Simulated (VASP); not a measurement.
Crystal: AlBP2.

```
B P Al
1.0
     3.49211    0.00000    0.00000
     0.00000    3.49211    0.00000
     0.00000    0.00000    5.21358
B P Al
1 2 1
Direct
  0.00000 0.00000 0.00000
  0.00000 0.50000 0.20914
  0.50000 0.00000 0.79086
  0.50000 0.50000 0.50000
```

Base run:

* Program: VASP 6.6.1
* Functional: PBEsol
* Potentials or basis: VASP PAW PBE potentials, release 64 (B, P, Al)
* Cutoff: 500 eV
* k mesh: 6 × 6 × 4
* Occupations: gaussian, width 0.01 eV
* Spin: no spin polarisation

Its results: band gap on the k mesh 0.66 eV; pressure -1.1 GPa; largest force 0.229 eV/Å.

Task: The run is repeated on the same cell with these changes: k mesh from 6 × 6 × 4 to 3 × 3 × 3. What comes out?

Result: Band gap on the k mesh 0.63 eV; pressure 0.1 GPa; largest force 0.262 eV/Å.

Caveats: some runs use coarse meshes; semilocal functionals underestimate gaps, and a narrow one can read as zero; the PAW data sets were made with another functional, which shifts forces and pressure a little.

A k mesh can miss the band edges.

Time and hardware: of two timed runs behind this (PBEsol single point; inputs of 4 atoms), the shorter took 6.6 s of wall time and the longer 55 s, on one MPI rank of Intel Xeon 8481C. Launch command: `mpirun -np 1 vasp_std > vasp.out`. The hosts were shared with other jobs.
